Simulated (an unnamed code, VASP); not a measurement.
# BiTe: VASP beside the unnamed code

```
CELL_PARAMETERS angstrom
0.07194 3.19715 3.19715
3.19715 0.07194 3.19715
3.26909 3.26909 0.00000
ATOMIC_POSITIONS crystal
Bi 0.00000 0.00000 0.00000
Te 0.50000 0.50000 0.50000
```

Change from the starting cell: strain +0.0450 x Voigt [0, 0, 0, 0, 0, 1], atoms carried along.

Alike in both runs: task single point; functional PBEsol; k mesh 16 × 16 × 16; occupations gaussian, width 0.15 eV; no spin polarisation.

|  | VASP | unnamed code |
| --- | --- | --- |
| version | VASP 6.6.1 | unnamed code |
| potentials or method | VASP PAW PBE potentials, release 64 (Bi_d, Te) | scalar-relativistic, plane waves, PAW |
| plane-wave cutoff (eV) | 520 | 420 |
| valence electrons in the cell | 21 | 31 |

```tsv
	VASP	unnamed code	unnamed code less VASP
gap on the k mesh at the Fermi level (eV)	none	none	-
pressure (GPa)	0.0	0.0	+0.01
traceless stress, the component that is largest in VASP (GPa)	0.07	0.07	+0.001
```

VASP's potentials were made for PBE, not for PBEsol. A gap of «none» marks a metal or a gap that the smearing closes. VASP's potentials hold 21 valence electrons a cell and the unnamed code's 31, so a difference there can come from the potentials and not from the codes.

Neither program's run includes spin-orbit coupling.

How long it took:

|  | VASP | unnamed code |
| --- | --- | --- |
| wall time | not given | 45 s |
| run on | 1 core | 1 thread |
| processor | Intel Xeon 6975P-C (Granite Rapids) | Arm Neoverse V1 |
| launch command | `mpirun -np 1 vasp_std > vasp.out` | `dft run input.yaml --threads 1 --pin off --max-ram 2560MiB --backend cpu --events-out ev --progress --plain --runs-dir out` |

Each run was timed once on a host shared with other jobs, which can slow it. A run may also have computed things that aren't shown. The unnamed code was a development build.
